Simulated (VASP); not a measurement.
# AlGa3Sb2 (P3m1) in VASP: notebook

Runs on AlGa3Sb2. Level: PBE. Tasks: relaxation of cell and atoms.

All numbers are computed with VASP 6.6.1; they aren't measurements. Logs are shortened: lines on timing, memory, paths and dates and some standing lists are left out, and cuts for length are marked.

**1. The cell of the first run**

It takes space group P3m1 (No. 156, trigonal). Conventional cell: a = 4.300 Å, b = 4.300 Å, c = 8.824 Å, α = 90.00°, β = 90.00°, γ = 120.00°. Al (site symmetry 3m) has 3 Sb at 2.82 Å and 4 Ga at 2.83 to 3.04 Å within 3.7 Å. Within 3.7 Å of Ga (site symmetry 3m) lie 3 Al at 2.83 Å and 6 Sb at 2.96 to 3.66 Å and 1 Ga at 3.02 Å. Ga (site symmetry 3m) has 4 Ga at 2.85 to 3.02 Å and 3 Sb at 2.86 Å within 3.8 Å. Ga (site symmetry 3m) has 3 Ga at 2.85 Å and 6 Sb at 3.02 to 3.75 Å and 1 Al at 3.04 Å within 3.8 Å. Within 3.7 Å of Sb (site symmetry 3m) lie 3 Al at 2.82 Å and 6 Ga at 3.02 to 3.66 Å. Within 3.9 Å of Sb (site symmetry 3m) lie 9 Ga at 2.86 to 3.75 Å and 3 Al at 3.87 Å.

The cell was built from a structure type or drawn by symmetry, and may not be a known phase.

**2. Relaxation of cell and atoms, PBE**

Input file INCAR:

```
PREC     = Accurate       # precision mode
ENCUT    = 500            # plane-wave cutoff, eV
EDIFF    = 1E-7           # SCF threshold, eV
ISMEAR   = 0              # smearing method
SIGMA    = 0.1            # smearing width, eV
LREAL    = F              # projectors in reciprocal space
LASPH    = T              # aspherical terms in the spheres
NELM     = 120            # most SCF steps
ALGO     = Normal         # electronic algorithm
ISIF     = 3              # what is computed and relaxed
LWAVE    = F              # write WAVECAR
LCHARG   = F              # write CHGCAR
GGA      = PE             # functional
IBRION   = 2              # ionic algorithm
NSW      = 100            # ionic steps
EDIFFG   = -0.01          # ionic threshold
GGA_COMPAT= F            
NELMIN   = 4
```

Input file KPOINTS:

```
regular mesh
0
Gamma
  12 12 4
```

Input file POSCAR:

```
AlGa3Sb2
1.0
    4.2995892961      0.0000000000      0.0000000000
   -2.1497946480      3.7235535562      0.0000000000
    0.0000000000      0.0000000000      8.8242928606
Al Ga Sb
1 3 2
Direct
    0.3333333333      0.6666666667      0.5819431064
    0.6666666667      0.3333333333      0.4275907579
    0.6666666667      0.3333333333      0.0851618613
    0.3333333333      0.6666666667      0.9269981085
    0.0000000000      0.0000000000      0.7327281411
    0.0000000000      0.0000000000      0.2455780348
```

Potentials or basis: VASP PAW PBE potentials, release 64 (Al, Ga_d, Sb).

Launch:

```
> cat potpaw_PBE.64/Al/POTCAR potpaw_PBE.64/Ga_d/POTCAR potpaw_PBE.64/Sb/POTCAR > POTCAR
> mpirun -np 1 vasp_std > vasp.out
```

OUTCAR:

```text
PREC = Accurate
   ENCUT = 500
   EDIFF = 1E-7
   ISMEAR = 0
   LREAL = F
   LASPH = T
   NELM = 120
   ISIF = 3
   GGA = PE
   IBRION = 2
   NSW = 100
   EDIFFG = -0.01
   NELMIN = 4

 ion  position               nearest neighbor table
   1  0.333  0.667  0.582-   5 2.82   5 2.82   5 2.82   2 2.83   2 2.83   2 2.83   4 3.04
   2  0.667  0.333  0.428-   1 2.83   1 2.83   1 2.83   6 2.96   6 2.96   6 2.96
   3  0.667  0.333  0.085-   4 2.85   4 2.85   4 2.85   6 2.86   6 2.86   6 2.86
   4  0.333  0.667  0.927-   3 2.85   3 2.85   3 2.85   5 3.02   5 3.02   5 3.02   1 3.04
   5  0.000  0.000  0.733-   1 2.82   1 2.82   1 2.82   4 3.02   4 3.02   4 3.02
   6  0.000  0.000  0.246-   3 2.86   3 2.86   3 2.86   2 2.96   2 2.96   2 2.96

  LATTYP: Found a hexagonal cell.
 ALAT       =     4.2995892961
 C/A-ratio  =     2.0523571562

  Lattice vectors:

 A1 = (   4.2995892961,   0.0000000000,   0.0000000000)
 A2 = (  -2.1497946480,   3.7235535562,   0.0000000000)
 A3 = (   0.0000000000,   0.0000000000,   8.8242928606)

Analysis of symmetry for initial positions (statically):
=====================================================================
 Subroutine PRICEL returns:
 Original cell was already a primitive cell.

 Routine SETGRP: Setting up the symmetry group for a
 hexagonal supercell.

 Subroutine GETGRP returns: Found  6 space group operations
 (whereof  6 operations were pure point group operations)
 out of a pool of 24 trial point group operations.

The static configuration has the point symmetry C_3v.

Analysis of symmetry for dynamics (positions and initial velocities):
=====================================================================
 Subroutine PRICEL returns:
 Original cell was already a primitive cell.

 Routine SETGRP: Setting up the symmetry group for a
 hexagonal supercell.

 Subroutine GETGRP returns: Found  6 space group operations
 (whereof  6 operations were pure point group operations)
 out of a pool of 24 trial point group operations.

The dynamic configuration has the point symmetry C_3v.

 Subroutine INISYM returns: Found  6 space group operations
 (whereof  6 operations are pure point group operations),
 and found     1 'primitive' translations

----------------------------------------------------------------------------------------

                                     Primitive cell

  volume of cell :     141.2747

  direct lattice vectors                    reciprocal lattice vectors
     4.299589296  0.000000000  0.000000000     0.232580354  0.134280330  0.000000000
    -2.149794648  3.723553556  0.000000000     0.000000000  0.268560660  0.000000000
     0.000000000  0.000000000  8.824292861     0.000000000  0.000000000  0.113323528

  length of vectors
     4.299589296  4.299589296  8.824292861     0.268560660  0.268560660  0.113323528

  position of ions in fractional coordinates (direct lattice)
     0.333333333  0.666666667  0.581943106
     0.666666667  0.333333333  0.427590758
     0.666666667  0.333333333  0.085161861
     0.333333333  0.666666667  0.926998109
     0.000000000  0.000000000  0.732728141
     0.000000000  0.000000000  0.245578035

  ion indices of the primitive-cell ions
   primitive index   ion index
                 1           1
                 2           2
                 3           3
                 4           4
                 5           5
                 6           6

----------------------------------------------------------------------------------------

 KPOINTS: regular mesh

Automatic generation of k-mesh.
 Grid dimensions read from file:
 generate k-points for:   12   12    4

 Generating k-lattice:

  Cartesian coordinates                     Fractional coordinates (reciprocal lattice)
     0.019381696  0.011190027  0.000000000     0.083333333 -0.000000000  0.000000000
     0.000000000  0.022380055  0.000000000     0.000000000  0.083333333  0.000000000
     0.000000000  0.000000000  0.028330882     0.000000000  0.000000000  0.250000000

  Length of vectors
     0.022380055  0.022380055  0.028330882

  Shift w.r.t. Gamma in fractional coordinates (k-lattice)
     0.000000000  0.000000000  0.000000000

 Subroutine IBZKPT returns following result:
 ===========================================

 Found     69 irreducible k-points:

 Following reciprocal coordinates:
            Coordinates               Weight
  0.000000  0.000000  0.000000      1.000000
  0.083333 -0.000000  0.000000      6.000000
  0.166667  0.000000  0.000000      6.000000
  0.250000 -0.000000  0.000000      6.000000
  0.333333  0.000000  0.000000      6.000000
  0.416667  0.000000  0.000000      6.000000
[... 16 lines left out ...]
  0.166667  0.000000  0.250000      6.000000
  0.000000  0.166667  0.250000      6.000000
 [... further k-points ...]
   k-points           NKPTS =     69   k-points in BZ     NKDIM =     69   number of bands    NBANDS=     31
   number of dos      NEDOS =    301   number of ions     NIONS =      6
   total plane-waves  NPLWV =  65536
   dimension x,y,z NGX =    32 NGY =   32 NGZ =   64
   dimension x,y,z NGXF=    64 NGYF=   64 NGZF=  128
   ions per type =               1   3   2
   NGX,Y,Z   is equivalent  to a cutoff of  12.37, 12.37, 12.06 a.u.
   NGXF,Y,Z  is equivalent  to a cutoff of  24.75, 24.75, 24.11 a.u.
 SYSTEM =  unknown system
   PREC   = accura    normal or accurate (medium, high low for compatibility)
   ISTART =      0    job   : 0-new  1-cont  2-samecut
   ICHARG =      2    charge: 1-file 2-atom 10-const
   ISPIN  =      1    spin polarized calculation?
   LNONCOLLINEAR =      F non collinear calculations
   LSORBIT =      F    spin-orbit coupling
   LASPH  =      T    aspherical Exc in radial PAW
   ENCUT  =  500.0 eV  36.75 Ry    6.06 a.u.   7.84  7.84 16.09*2*pi/ulx,y,z
   NELM   =    120;   NELMIN=  4; NELMDL= -5     # of ELM steps
   EDIFF  = 0.1E-06   stopping-criterion for ELM
   LREAL  =      F    real-space projection
   EDIFFG = -.1E-01   stopping-criterion for IOM
   NSW    =    100    number of steps for IOM
   IBRION =      2    ionic relax: 0-MD 1-quasi-New 2-CG
   NFREE  =      1    steps in history (QN), initial steepest desc. (CG)
   ISIF   =      3    stress and relaxation
   ISYM   =      2    0-nonsym 1-usesym 2-fastsym
   POTIM  = 0.5000    time-step for ionic-motion
   TEBEG  =    0.0;   TEEND  =   0.0 temperature during run
   PSTRESS=    0.0 pullay stress
   NELECT =      52.0000    total number of electrons
   NUPDOWN=      -1.0000    fix difference up-down
   EMIN   =  10.00;   EMAX   =-10.00  energy-range for DOS
   EFERMI =   0.00;   METHOD = LEGACY
   ISMEAR =     0;   SIGMA  =   0.10  broadening in eV -4-tet -1-fermi 0-gaus
   EFERMI_NEDOS =   21; number of points for ismear=-14 and -15
   IALGO  =     38    algorithm
   IMIX   =      4    mixing-type and parameters
     AMIX     =   0.40;   BMIX     =  1.00
     AMIX_MAG =   1.60;   BMIX_MAG =  1.00
  volume/ion in A,a.u.               =      23.55       158.89
  Fermi-wavevector in a.u.,A,eV,Ry     =   1.173242  2.217107 18.728391  1.376498
  Thomas-Fermi vector in A             =   2.309659
   LORBIT       =      0    0 simple, 1 ext, 2 COOP (PROOUT), +10 PAW based schemes
   GGA     = PE    functional components
   LHFCALC =     F    Hartree Fock is set to
   AEXX    =    0.0000 exact exchange contribution
   IVDW    =     0    specifies the selected vdW correction
   LEPSILON=     F    determine dielectric tensor
   LRPA    =     F    only Hartree local field effects (RPA)
 conjugate gradient relaxation of ions
 non-spin polarized calculation
 Gauss-broadening in eV      SIGMA  =   0.10
  energy-cutoff  :      500.00
  volume of cell :      141.27
 maximum number of plane-waves:      3612
   NGX = 15   NGY = 15   NGZ = 33

--------------------------------------- Ionic step        1  -------------------------------------------

 number of electron      52.0000015 magnetization

 Free energy of the ion-electron system (eV)
  ---------------------------------------------------
  ext. energy  EPLUGINS =         0.00000000
  ---------------------------------------------------
  free energy    TOTEN  =       -20.32474146 eV

  energy without entropy =      -20.31285732  energy(sigma->0) =      -20.31879939

------------------------ aborting loop because EDIFF is reached ----------------------------------------

  FORCE on cell =-STRESS in cart. coord.  units (eV):
  Direction    XX          YY          ZZ          XY          YZ          ZX
  --------------------------------------------------------------------------------------
  -------------------------------------------------------------------------------------
  Total       -1.2655123     -1.2655123      2.4492300     -0.0000000      0.0000000     -0.0000000
  in kB      -14.3520016    -14.3520016     27.7763811     -0.0000000      0.0000000     -0.0000000
  external PRESSURE =      -0.3092073 kB  Pullay stress =       0.0000000 kB
[... 101 lines left out ...]
  FREE ENERGIE OF THE ION-ELECTRON SYSTEM (eV)
  ---------------------------------------------------
  free  energy   TOTEN  =       -20.4391700844 eV

  energy  without entropy=      -20.4235944646  energy(sigma->0) =      -20.43138227

 E-fermi :   5.7647     XC(G=0): -10.0055

 val. band max:        5.7552740204   @ k =   0.0000   0.0833   0.2500
 cond. band min:       5.7682249224   @ k =   0.3333   0.0833   0.5000
 fundamental gap:      0.0129509020
 Fermi energy:         5.7646880502

 k-point     1 :       0.0000    0.0000    0.0000
  band No.  band energies     occupation
      1      -9.0907      2.00000
      2      -9.0907      2.00000
      3      -9.0029      2.00000
      4      -8.9987      2.00000
      5      -8.9987      2.00000
      6      -8.9437      2.00000
[... 805 lines left out ...]
     30       8.6612      0.00000
     31       8.9253      0.00000

 [... further k-points ...]

[... ionic steps 4 to 11 ...]

--------------------------------------- Ionic step       12  -------------------------------------------

 number of electron      51.9999997 magnetization

------------------------ aborting loop because EDIFF is reached ----------------------------------------
[... 75 lines left out ...]
--------------------------------------- Ionic step       14  -------------------------------------------

 number of electron      51.9999997 magnetization

 Free energy of the ion-electron system (eV)
  ---------------------------------------------------
  ext. energy  EPLUGINS =         0.00000000
  ---------------------------------------------------
  free energy    TOTEN  =       -20.47363592 eV

  energy without entropy =      -20.45928351  energy(sigma->0) =      -20.46645972

 E-fermi :   5.6699     XC(G=0):  -9.9517

 val. band max:        5.6648935935   @ k =   0.0000   0.1667   0.2500
 cond. band min:       5.6728457449   @ k =   0.4167   0.0833   0.5000
 fundamental gap:      0.0079521515
 Fermi energy:         5.6699168745

 k-point     1 :       0.0000    0.0000    0.0000
  band No.  band energies     occupation
      1      -9.1549      2.00000
      2      -9.1549      2.00000
      3      -9.0851      2.00000
      4      -9.0715      2.00000
      5      -9.0715      2.00000
      6      -9.0239      2.00000
[... 805 lines left out ...]
     30       8.7446      0.00000
     31       8.7505      0.00000

 [... further k-points ...]

------------------------ aborting loop because EDIFF is reached ----------------------------------------

  FORCE on cell =-STRESS in cart. coord.  units (eV):
  Direction    XX          YY          ZZ          XY          YZ          ZX
  --------------------------------------------------------------------------------------
  -------------------------------------------------------------------------------------
  Total       -0.0581468     -0.0581468     -0.0546853     -0.0000000     -0.0000000     -0.0000000
  in kB       -0.6567649     -0.6567649     -0.6176685     -0.0000000     -0.0000000     -0.0000000
  external PRESSURE =      -0.6437328 kB  Pullay stress =       0.0000000 kB
[... 21 lines left out ...]
  FREE ENERGIE OF THE ION-ELECTRON SYSTEM (eV)
  ---------------------------------------------------
  free  energy   TOTEN  =       -20.4736359238 eV

  energy  without entropy=      -20.4592835119  energy(sigma->0) =      -20.46645972

 reached required accuracy - stopping structural energy minimisation
```

Run time: 26 min. Hardware: 1 thread of Intel Xeon Platinum 8559C (Emerald Rapids), shared host; peak memory 0.44 GiB.

Results:

| Item | Value |
| --- | --- |
| Free energy | -20.4736 eV |
| Relaxed volume | 23.64 Å³/atom |
| Relaxed cell | a = 4.125 Å, b = 4.125 Å, c = 9.624 Å, α = 90.00°, β = 90.00°, γ = 120.00° |
| Space group after relaxing (to 0.1 Å) | P3m1 (No. 156) |
| Energy gained by relaxing | 24.8 meV/atom |
| Ionic steps | 14 |
| Pressure after relaxing | -0.1 GPa |
| Largest force after relaxing | 0.009 eV/Å |
| Band gap on the k mesh | zero (bands 26 and 27 overlap by 3.59 eV) |

Forces in eV/Å, atoms in the order of the input:
```
Al   0.000  0.000  0.001
Ga   0.000  0.000 -0.002
Ga   0.000  0.000 -0.002
Ga   0.000  0.000 -0.005
Sb   0.000  0.000  0.000
Sb   0.000  0.000  0.009
```

Step by step:
```tsv
step	energy change (eV)	largest force (eV/Å)	pressure (GPa)	volume (Å³)
1	0.0000	0.2350	-0.03	141.27
2	-0.0652	0.1485	-0.06	141.14
3	-0.1144	0.1869	-0.02	140.70
4	-0.1176	0.2144	0.02	140.55
5	-0.1183	0.2403	0.06	140.38
6	-0.1300	0.1938	0.04	140.62
7	-0.1464	0.0766	0.06	141.20
8	-0.1475	0.0362	0.09	141.39
9	-0.1485	0.0185	-0.18	142.11
10	-0.1486	0.0211	-0.15	142.06
11	-0.1487	0.0254	0.13	141.35
12	-0.1489	0.0138	0.00	141.67
13	-0.1489	0.0126	0.03	141.66
14	-0.1489	0.0090	-0.06	141.85
```

Final structure:
```
Al Ga Sb
1.0
     4.12541    0.00000    0.00000
    -2.06270    3.57271    0.00000
     0.00000    0.00000    9.62412
Al Ga Sb
1 3 2
Cartesian
  0.0000 2.3818 5.6369
  2.0627 1.1909 4.0525
  2.0627 1.1909 0.8066
  0.0000 2.3818 8.8475
  0.0000 0.0000 7.1239
  0.0000 0.0000 2.4050
```

Caveat: spin-orbit coupling is left out, which moves the levels of the heavy elements.

**3. Relaxation of cell and atoms, PBE**

This run uses another cell than the first one, of 23.60 Å³/atom.

Input file INCAR:

```
ALGO = Normal
EDIFF = 1E-7
EDIFFG = -0.001
ENCUT = 500
GGA = PE
GGA_COMPAT = False
IBRION = 2
ISIF = 3
ISMEAR = 0
LASPH = True
LCHARG = False
LREAL = False
LWAVE = False
NELM = 120
NELMIN = 4
NSW = 80
PREC = Accurate
SIGMA = 0.1
```

Input file KPOINTS:

```
k-points
0
Gamma
  12 12 4
```

Input file POSCAR:

```
AlGa3Sb2
1.0
    4.1205230882      0.0000000000      0.0000000000
   -2.0602615441      3.5684776713      0.0000000000
    0.0000000000      0.0000000000      9.6288269835
Al Ga Sb
1 3 2
Direct
    0.3333333333      0.6666666667      0.5860217933
    0.6666666667      0.3333333333      0.4208167395
    0.6666666667      0.3333333333      0.0837463965
    0.3333333333      0.6666666667      0.9190794931
    0.0000000000      0.0000000000      0.7401155593
    0.0000000000      0.0000000000      0.2502200282
```

Potentials or basis: VASP PAW PBE potentials, release 64 (Al, Ga_d, Sb).

Launch:

```
> cat potpaw_PBE.64/Al/POTCAR potpaw_PBE.64/Ga_d/POTCAR potpaw_PBE.64/Sb/POTCAR > POTCAR
> mpirun -np 1 vasp_std > vasp.out
```

It took 25 min on 1 thread of Intel Xeon Platinum 8559C (Emerald Rapids), shared host; peak memory 0.42 GiB.

It converged, with:

* Free energy: -20.4756 eV
* Relaxed volume: 23.62 Å³/atom
* Relaxed cell: a = 4.122 Å, b = 4.122 Å, c = 9.632 Å, α = 90.00°, β = 90.00°, γ = 120.00°
* Space group after relaxing (to 0.1 Å): P3m1 (No. 156)
* Energy gained by relaxing: 0.0 meV/atom
* Ionic steps: 19
* Pressure after relaxing: 0.0 GPa
* Band gap on the k mesh: zero (bands 26 and 27 overlap by 3.60 eV)

Final structure:
```yaml
crystal:
  lattice:
    - [4.12178, 0.00000, 0.00000]
    - [-2.06089, 3.56957, 0.00000]
    - [0.00000, 0.00000, 9.63159]
  atoms:
    - { symbol: Al, position: [0.33333, 0.66667, 0.58564] }
    - { symbol: Ga, position: [0.66667, 0.33333, 0.42103] }
    - { symbol: Ga, position: [0.66667, 0.33333, 0.08368] }
    - { symbol: Ga, position: [0.33333, 0.66667, 0.91908] }
    - { symbol: Sb, position: [0.00000, 0.00000, 0.74033] }
    - { symbol: Sb, position: [0.00000, 0.00000, 0.25023] }
```

Levels at points of the mesh, in eV from the Fermi level:
| k point | band 22 | band 23 | band 24 | band 25 | band 26 | band 27 | band 28 | band 29 | band 30 | band 31 |
| --- | --- | --- | --- | --- | --- | --- | --- | --- | --- | --- |
| (0.00, 0.00, 0.00) | -0.12 | 0.13 | 0.13 | 0.34 | 1.42 | 1.68 | 2.33 | 2.33 | 2.57 | 2.57 |
| (0.50, 0.00, 0.00) | -2.23 | -2.10 | -1.67 | -1.24 | -1.09 | -0.71 | 0.67 | 1.47 | 1.69 | 2.38 |
| (0.00, 0.00, 0.50) | -0.08 | -0.08 | 0.11 | 0.11 | 1.71 | 1.79 | 2.26 | 2.26 | 2.46 | 2.46 |
| (0.50, 0.00, 0.50) | -3.32 | -3.12 | -1.78 | -1.67 | -0.34 | -0.05 | 1.94 | 1.97 | 2.18 | 2.19 |

Caveat: spin-orbit coupling is left out, which moves the levels of the heavy elements.
